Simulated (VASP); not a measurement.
VO2:

```
V O
1.0
     4.56651    0.00000    0.00000
     0.00000    4.56651    0.00000
     0.00000    0.00000    3.08451
V O
2 4
Direct
  0.50000 0.50000 0.50000
  0.00000 0.00000 0.00000
  0.20036 0.79964 0.50000
  0.79964 0.20036 0.50000
  0.70036 0.70036 0.00000
  0.29964 0.29964 0.00000
```

Base run:

- Program: VASP 6.6.1
- Functional: BLYP
- Potentials or basis: VASP PAW PBE potentials, release 64 (V_sv, O)
- Cutoff: 600 eV
- k mesh: 6 × 6 × 9
- Occupations: fermi-dirac, width 0.05 eV
- Spin: collinear spin, ferromagnetic start
- Starting moments: [2.0, 2.0, 0.0, 0.0, 0.0, 0.0] μB

Its results: band gap on the k mesh zero (filled and empty bands overlap); pressure -9.9 GPa; net moment 2.00 μB per cell; site moments V +1.09; O -0.07 μB; largest force 0.221 eV/Å.

Problem. The run is repeated on the same cell with these changes: functional from BLYP to revPBE; dispersion from none to D3(BJ). What comes out?

Solution. Band gap on the k mesh zero (filled and empty bands overlap); pressure -18.7 GPa; net moment 2.00 μB per cell; site moments V +1.12; O -0.09 μB; largest force 0.220 eV/Å.

Several settings changed at once.

Caveats: the PAW data sets were made with another functional, which shifts forces and pressure a little; semilocal functionals often make such compounds metallic where correlation or magnetic order opens a gap, which also shifts bond lengths; the stress differs along the axes, from -20 to -5 GPa (at least some runs); the stress differs along the axes, from -29 to -14 GPa (at least some runs).

Wall time of the runs with 6 atoms in the input: BLYP single point, 7.7 min; revPBE+D3(BJ) single point, 9 min. They ran on one MPI rank of virtual AMD Turin. Launch command: `mpirun -np 1 vasp_std > vasp.out`. The times give a sense of scale, and aren't a controlled comparison. The hosts were shared with other jobs.
